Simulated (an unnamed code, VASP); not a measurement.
# One calculation of Sc2Cd, two programs

Contents of INCAR:

```
SYSTEM = Sc2Cd
  PREC = Accurate
  ENCUT = 600
  EDIFF = 1E-6
  ISMEAR = 0
  SIGMA = 0.1
  LREAL = .False.
  LASPH = .True.
  NELM = 60
  ALGO = Normal
  ISIF = 3
  LWAVE = .False.
  LCHARG = .False.
  GGA = PE
  IBRION = 2
  NSW = 90
  EDIFFG = -0.04
```

Contents of KPOINTS:

```
Automatic mesh
0
Gamma
  6 6 6
  0 0 0
```

Contents of POSCAR:

```
Sc2Cd
1.0
    0.0000000000      3.1270841430      3.1270841430
    3.1270841430      0.0000000000      3.1270841430
    3.1270841430      3.1270841430      0.0000000000
Sc Cd
2 1
Direct
    0.2500000000      0.2500000000      0.2500000000
    0.7500000000      0.7500000000      0.7500000000
    0.0000000000      0.0000000000      0.0000000000
```

Input for the unnamed code:

```yaml
crystal:
  lattice:
    - [0.0, 3.127084143, 3.127084143]
    - [3.127084143, 0.0, 3.127084143]
    - [3.127084143, 3.127084143, 0.0]
  atoms:
    - { symbol: Sc, position: [0.25, 0.25, 0.25] }
    - { symbol: Sc, position: [0.75, 0.75, 0.75] }
    - { symbol: Cd, position: [0.0, 0.0, 0.0] }
basis:
  ecutwfc: 420
kpoints:
  mp_grid: { grid: [6, 6, 6] }
hamiltonian:
  xc: pbe
scf:
  occupations: { method: gaussian, width: 0.1 }
  lower_state_search: "off"
output:
  forces: true
  stress: true
  eigenvalues: true
relax:
  adjacent_minimum: "off"
  f_tol: 0.04
  max_steps: 70
  cell: { stress_tol: 0.4 }
```

Alike in both runs: task relaxation of cell and atoms; functional PBE; k mesh 6 × 6 × 6; occupations gaussian, width 0.1 eV; no spin polarisation.

|  | VASP | unnamed code |
| --- | --- | --- |
| version | VASP 6.6.1 | unnamed code |
| potentials or method | VASP PAW PBE potentials, release 64 (Sc_sv, Cd), cutoff 600 eV | scalar-relativistic, plane waves, PAW |
| valence electrons in the cell | 34 | 42 |

```tsv
	VASP	unnamed code	unnamed code less VASP
gap on the k mesh at the Fermi level, each at its own relaxed structure (eV)	none	none	-
relaxed volume (Å³/atom)	26.71	26.71	0.000
relaxed length of the cell vector where the two differ most in proportion (Å)	4.839	4.839	0.0000
```

A gap of «none» marks a metal or a gap that the smearing closes. VASP's potentials hold 34 valence electrons a cell and the unnamed code's 42, so a difference there can come from the potentials and not from the codes.

Noted on VASP's run: the volume moved by over 15 %.

Cost of the runs:

- unnamed code: 16 s of wall time on 1 thread of an Arm Neoverse V1, started by `dft run input.yaml --threads 1 --pin off --max-ram 2560MiB --backend cpu --events-out ev --progress --plain --runs-dir out`.

Each time is that of a single run on a shared host, so it is rough. The unnamed code's time covers its whole relaxation, of 7 steps. The unnamed code was a development build.
